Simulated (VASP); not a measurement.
# Cu (Cm) in VASP: single point with PBEsol

Aim: the single point of Cu with PBEsol.

Program: VASP 6.6.1. These are calculated values, not measurements. Logs are shortened: lines on timing, memory, paths and dates and some standing lists are left out, and cuts for length are marked.

## Step 1: The cell of the first run

The structure is monoclinic, space group Cm (No. 8). The conventional cell has a = 4.364 Å, b = 2.520 Å, c = 16.487 Å, α = 90.00°, β = 92.53°, γ = 90.00°. Cu (site symmetry m) has 12 Cu at 2.52 Å within 3.3 Å. Cu (site symmetry m) has 13 Cu at 2.41 to 3.00 Å within 3.2 Å. Cu (site symmetry m) has 13 Cu at 2.41 to 3.00 Å within 3.2 Å. Cu (site symmetry m) has 12 Cu at 2.52 Å within 3.3 Å. Within 3.3 Å of Cu (site symmetry m) lie 12 Cu at 2.52 Å. Cu (site symmetry m) has 12 Cu at 2.52 Å within 3.3 Å. Cu (site symmetry m) has 12 Cu at 2.52 Å within 3.3 Å. Within 3.3 Å of Cu (site symmetry m) lie 12 Cu at 2.52 Å.

## Step 2: Single point, PBEsol (the part above a cut slid along it)

File INCAR:

```
ALGO     = Fast           # electronic algorithm
EDIFF    = 1E-6           # SCF threshold, eV
ENCUT    = 520            # plane-wave cutoff, eV
GGA      = PS             # functional
ISIF     = 2              # what is computed and relaxed
ISMEAR   = 0              # smearing method
KPAR     = 4            
LASPH    = True           # aspherical terms in the spheres
LCHARG   = False          # write CHGCAR
LREAL    = False          # projectors in reciprocal space
LWAVE    = False          # write WAVECAR
NBANDS   = 54             # bands
NELM     = 100            # most SCF steps
PREC     = Accurate       # precision mode
SIGMA    = 0.15           # smearing width, eV
```

File KPOINTS:

```
k-points
0
Gamma
  21 21 3
```

File POSCAR:

```
Cu
1.0
   -2.5197984287      0.0000000000      0.0000000000
   -1.2598992143     -2.1822094516      0.0000000000
   -0.6300755971     -0.3637743156     16.4705095501
Cu
8
Direct
   -0.0729312500      0.9270687500      0.4375000000
   -0.1562812500      0.8437187500      0.9375000000
    0.3229145833      0.3229145833      0.0625000000
    0.2395645833      0.2395645833      0.5625000000
   -0.0312562500      0.9687437500      0.1875000000
   -0.1146062500      0.8853937500      0.6875000000
    0.6145729167      0.6145729167      0.3125000000
    0.5312229167      0.5312229167      0.8125000000
```

Potentials or basis: VASP PAW PBE potentials, release 64 (Cu).

Run with:

```bash
> cat potpaw_PBE.64/Cu/POTCAR > POTCAR
> mpirun -np 4 vasp_std > vasp.out
```

OUTCAR:

```text
EDIFF = 1E-6
   ENCUT = 520
   GGA = PS
   ISIF = 2
   ISMEAR = 0
   LASPH = True
   LREAL = False
   NELM = 100
   PREC = Accurate

 ion  position               nearest neighbor table
   1  0.927  0.927  0.438-   7 2.52   4 2.52   4 2.52   7 2.52   4 2.52   7 2.52
   2  0.844  0.844  0.938-   3 2.41   3 2.41   8 2.52   8 2.52   8 2.52
   3  0.323  0.323  0.062-   2 2.41   2 2.41   5 2.52   5 2.52   5 2.52
   4  0.240  0.240  0.562-   6 2.52   1 2.52   1 2.52   6 2.52   1 2.52   6 2.52
   5  0.969  0.969  0.188-   3 2.52   7 2.52   7 2.52   3 2.52   7 2.52   3 2.52
   6  0.885  0.885  0.688-   8 2.52   4 2.52   4 2.52   8 2.52   4 2.52   8 2.52
   7  0.615  0.615  0.312-   5 2.52   1 2.52   1 2.52   5 2.52   1 2.52   5 2.52
   8  0.531  0.531  0.812-   6 2.52   2 2.52   2 2.52   6 2.52   2 2.52   6 2.52

  LATTYP: Found a base centered monoclinic cell.
 ALAT       =     4.3644189033
 B/A-ratio  =     0.5773502692
 C/A-ratio  =     3.7774950153
 COS(beta)  =    -0.0441297737

  Lattice vectors:

 A1 = (   2.5197984287,   0.0000000000,   0.0000000000)
 A2 = (   1.2598992143,   2.1822094516,   0.0000000000)
 A3 = (  -0.6300755971,  -0.3637743156,  16.4705095501)

Analysis of symmetry for initial positions (statically):
=====================================================================
 Subroutine PRICEL returns:
 Original cell was already a primitive cell.

 Routine SETGRP: Setting up the symmetry group for a
 base centered monoclinic supercell.

 Subroutine GETGRP returns: Found  2 space group operations
 (whereof  2 operations were pure point group operations)
 out of a pool of  4 trial point group operations.

The static configuration has the point symmetry C_1h.

Analysis of symmetry for dynamics (positions and initial velocities):
=====================================================================
 Subroutine PRICEL returns:
 Original cell was already a primitive cell.

 Routine SETGRP: Setting up the symmetry group for a
 base centered monoclinic supercell.

 Subroutine GETGRP returns: Found  2 space group operations
 (whereof  2 operations were pure point group operations)
 out of a pool of  4 trial point group operations.

The dynamic configuration has the point symmetry C_1h.

 Subroutine INISYM returns: Found  2 space group operations
 (whereof  2 operations are pure point group operations),
 and found     1 'primitive' translations

[... 109 lines left out ...]
   NSW    =      0    number of steps for IOM
   IBRION =     -1    ionic relax: 0-MD 1-quasi-New 2-CG
   NFREE  =      0    steps in history (QN), initial steepest desc. (CG)
   ISIF   =      2    stress and relaxation
   ISYM   =      2    0-nonsym 1-usesym 2-fastsym
   POTIM  = 0.5000    time-step for ionic-motion
   TEBEG  =    0.0;   TEEND  =   0.0 temperature during run
   PSTRESS=    0.0 pullay stress
   NELECT =      88.0000    total number of electrons
   NUPDOWN=      -1.0000    fix difference up-down
   EMIN   =  10.00;   EMAX   =-10.00  energy-range for DOS
   EFERMI =   0.00;   METHOD = LEGACY
   ISMEAR =     0;   SIGMA  =   0.15  broadening in eV -4-tet -1-fermi 0-gaus
   EFERMI_NEDOS =   21; number of points for ismear=-14 and -15
   IALGO  =     68    algorithm
   IMIX   =      4    mixing-type and parameters
     AMIX     =   0.40;   BMIX     =  1.00
     AMIX_MAG =   1.60;   BMIX_MAG =  1.00
  volume/ion in A,a.u.               =      11.32        76.40
  Fermi-wavevector in a.u.,A,eV,Ry     =   1.621484  3.064160 35.772573  2.629210
  Thomas-Fermi vector in A             =   2.715252
   LORBIT       =      0    0 simple, 1 ext, 2 COOP (PROOUT), +10 PAW based schemes
   GGA     = PS    functional components
   LHFCALC =     F    Hartree Fock is set to
   AEXX    =    0.0000 exact exchange contribution
   IVDW    =     0    specifies the selected vdW correction
   LEPSILON=     F    determine dielectric tensor
   LRPA    =     F    only Hartree local field effects (RPA)
 non-spin polarized calculation
 RMM-DIIS sequential band-by-band and
 Gauss-broadening in eV      SIGMA  =   0.15
  energy-cutoff  :      520.00
  volume of cell :       90.57
 maximum number of plane-waves:      2467
   NGX =  9   NGY =  9   NGZ = 61

 number of electron      88.0000000 magnetization

 Free energy of the ion-electron system (eV)
  ---------------------------------------------------
  ext. energy  EPLUGINS =         0.00000000
  ---------------------------------------------------
  free energy    TOTEN  =       -34.37905918 eV

  energy without entropy =      -34.34856480  energy(sigma->0) =      -34.36381199

 E-fermi :   7.9525     XC(G=0): -13.1562

 val. band max:        7.9448465148   @ k =  -0.0476   0.4286   0.3333
 cond. band min:       7.9536552420   @ k =  -0.0952  -0.1429   0.3333
 fundamental gap:      0.0088087273
 Fermi energy:         7.9524760104

 k-point     1 :       0.0000    0.0000    0.0000
  band No.  band energies     occupation
      1      -1.7816      2.00000
      2      -1.2026      2.00000
      3      -1.2005      2.00000
      4       0.3970      2.00000
      5       0.4018      2.00000
      6       2.1410      2.00000
[... 1357 lines left out ...]
     53      15.2859      0.00000
     54      16.0080      0.00000

 [... further k-points ...]

------------------------ aborting loop because EDIFF is reached ----------------------------------------

  FORCE on cell =-STRESS in cart. coord.  units (eV):
  Direction    XX          YY          ZZ          XY          YZ          ZX
  --------------------------------------------------------------------------------------
  -------------------------------------------------------------------------------------
  Total        0.1035279      0.6307120      1.4195535     -0.4565548      0.0342612      0.0593421
  in kB        1.8314647     11.1576415     25.1126809     -8.0767060      0.6060993      1.0497948
  external PRESSURE =      12.7005957 kB  Pullay stress =       0.0000000 kB

 VOLUME and BASIS-vectors are now :
 -----------------------------------------------------------------------------
  energy-cutoff  :      520.00
  volume of cell :       90.57
      direct lattice vectors                 reciprocal lattice vectors
    -2.519798429  0.000000000  0.000000000    -0.396857141  0.229125577 -0.010121120
    -1.259899214 -2.182209452  0.000000000     0.000000000 -0.458251154 -0.010121120
    -0.630075597 -0.363774316 16.470509550     0.000000000  0.000000000  0.060714576

 POSITION                                       TOTAL-FORCE (eV/Angst)
 -----------------------------------------------------------------------------------
     -3.77970     -2.18221      7.20585        -0.001367     -0.000789     -0.001183
     -3.77970     -2.18221     15.44110        -0.004001     -0.002310     -0.238225
     -1.25990     -0.72740      1.02941        -0.009633     -0.005562      0.263896
     -1.25990     -0.72740      9.26466         0.000257      0.000149      0.000125
     -3.77970     -2.18221      3.08822         0.008530      0.004925     -0.007629
     -3.77970     -2.18221     11.32348         0.001695      0.000978      0.001657
     -2.51980     -1.45481      5.14703        -0.000534     -0.000308      0.003731
     -2.51980     -1.45481     13.38229         0.005054      0.002918     -0.022371
 -----------------------------------------------------------------------------------
    total drift:                               -0.000164     -0.000095     -0.000145

  FREE ENERGIE OF THE ION-ELECTRON SYSTEM (eV)
  ---------------------------------------------------
  free  energy   TOTEN  =       -34.3790591782 eV

  energy  without entropy=      -34.3485648030  energy(sigma->0) =      -34.36381199
```

OSZICAR:

```text
N       E                     dE             d eps       ncg     rms          rms(c)
DAV:   1     0.821658234529E+03    0.82166E+03   -0.37300E+04 38056   0.296E+03
DAV:   2     0.786484512621E+02   -0.74301E+03   -0.72195E+03 38016   0.519E+02
DAV:   3    -0.379838171502E+02   -0.11663E+03   -0.10903E+03 38622   0.250E+02
DAV:   4    -0.431022584003E+02   -0.51184E+01   -0.50604E+01 42398   0.743E+01
DAV:   5    -0.431879281849E+02   -0.85670E-01   -0.85637E-01 43722   0.104E+01    0.238E+01
RMM:   6    -0.370151375517E+02    0.61728E+01   -0.83546E+01 40286   0.107E+02    0.119E+01
RMM:   7    -0.343789215978E+02    0.26362E+01   -0.16463E+01 39681   0.515E+01    0.224E+00
RMM:   8    -0.344070336060E+02   -0.28112E-01   -0.99689E-01 42230   0.498E+00    0.120E+00
RMM:   9    -0.343796867394E+02    0.27347E-01   -0.16729E-01 42986   0.390E+00    0.337E-01
RMM:  10    -0.343793714183E+02    0.31532E-03   -0.49061E-02 46162   0.190E+00    0.949E-02
RMM:  11    -0.343794112727E+02   -0.39854E-04   -0.10058E-02 46588   0.809E-01    0.124E-01
RMM:  12    -0.343794178868E+02   -0.66141E-05   -0.16637E-03 46514   0.275E-01    0.134E-01
RMM:  13    -0.343792520348E+02    0.16585E-03   -0.41271E-04 43032   0.203E-01    0.118E-01
RMM:  14    -0.343791162050E+02    0.13583E-03   -0.19903E-04 42780   0.136E-01    0.635E-02
RMM:  15    -0.343790518243E+02    0.64381E-04   -0.33351E-04 44500   0.174E-01    0.402E-03
RMM:  16    -0.343790591006E+02   -0.72762E-05   -0.66101E-05 44941   0.405E-02    0.109E-02
RMM:  17    -0.343790591782E+02   -0.77658E-07   -0.66270E-06 35196   0.221E-02
   1 F= -.34379059E+02 E0= -.34363812E+02  d E =-.304944E-01
```

Wall time 13 min (4 MPI ranks of Oxide Virtual Turin-like, shared host); peak memory 1.1 GiB.

What came out:

- Free energy: -34.3791 eV
- Pressure: 1.3 GPa
- Largest force: 0.264 eV/Å
- Band gap on the k mesh: zero (bands 44 and 45 overlap by 5.24 eV)

Forces in eV/Å, atoms in the order of the input:
```
Cu  -0.001 -0.001 -0.001
Cu  -0.004 -0.002 -0.238
Cu  -0.010 -0.006  0.264
Cu   0.000  0.000  0.000
Cu   0.009  0.005 -0.008
Cu   0.002  0.001  0.002
Cu  -0.001  0.000  0.004
Cu   0.005  0.003 -0.022
```

Stress tensor (GPa, compression positive):
```
 0.18 -0.81  0.10
-0.81  1.12  0.06
 0.10  0.06  2.51
```

Caveat: the cell differs from its parent crystal (the part above a cut slid along it); the PAW data sets were made with another functional, which shifts forces and pressure a little.
